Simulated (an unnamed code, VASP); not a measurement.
**PbSe: VASP beside the unnamed code**

File INCAR:

```
SYSTEM = PbSe
ALGO     = Normal         ! electronic algorithm
EDIFF    = 1E-6           ! SCF threshold, eV
ENCUT    = 500            ! plane-wave cutoff, eV
GGA      = PE             ! functional
GGA_COMPAT= .FALSE.      
ISIF     = 2              ! what is computed and relaxed
ISMEAR   = 0              ! smearing method
LASPH    = .TRUE.         ! aspherical terms in the spheres
LCHARG   = .FALSE.        ! write CHGCAR
LREAL    = .FALSE.        ! projectors in reciprocal space
LWAVE    = .FALSE.        ! write WAVECAR
NBANDS   = 17             ! bands
NELM     = 120            ! most SCF steps
PREC     = Accurate       ! precision mode
SIGMA    = 0.02           ! smearing width, eV
```

KPOINTS

```
k-points
0
G
  6 6 6
  0 0 0
```

The input POSCAR:

```
PbSe
1.0
    0.0153032500      3.0606500000      3.0606500000
    3.0606500000      0.0153032500      3.0606500000
    3.0759532500      3.0759532500      0.0000000000
Pb Se
1 1
Direct
    0.0000000000      0.0000000000      0.0000000000
    0.5000000000      0.5000000000      0.5000000000
```

Input for the unnamed code:

```yaml
crystal:
  lattice:
    - [0.015303249999999997, 3.06065, 3.06065]
    - [3.06065, 0.015303249999999997, 3.06065]
    - [3.07595325, 3.07595325, 0.0]
  atoms:
    - { symbol: Pb, position: [0.0, 0.0, 0.0] }
    - { symbol: Se, position: [0.5, 0.5, 0.5] }
basis:
  ecutwfc: 450.0
kpoints:
  mp_grid:
    grid: [6, 6, 6]
hamiltonian:
  xc: pbe
scf:
  occupations:
    method: gaussian
    width: 0.02
output:
  stress: true
```

Alike in both runs: task single point; functional PBE; k mesh 6 × 6 × 6; occupations gaussian, width 0.02 eV; no spin polarisation.

|  | VASP | unnamed code |
| --- | --- | --- |
| version | VASP 6.6.1 | unnamed code |
| potentials or method | VASP PAW PBE potentials, release 64 (Pb_d, Se), cutoff 500 eV | plane waves, PAW |
| valence electrons in the cell | 20 | 30 |

```tsv
	VASP	unnamed code	unnamed code less VASP
pressure (GPa)	2.4	2.4	+0.02
traceless stress, the component that is largest in VASP (GPa)	-0.17	-0.17	0.000
```

With one functional, cell and mesh, what is left measures potentials, basis and numerics. VASP's potentials hold 20 valence electrons a cell and the unnamed code's 30, so a difference there can come from the potentials and not from the codes.

Spin-orbit coupling is off throughout.
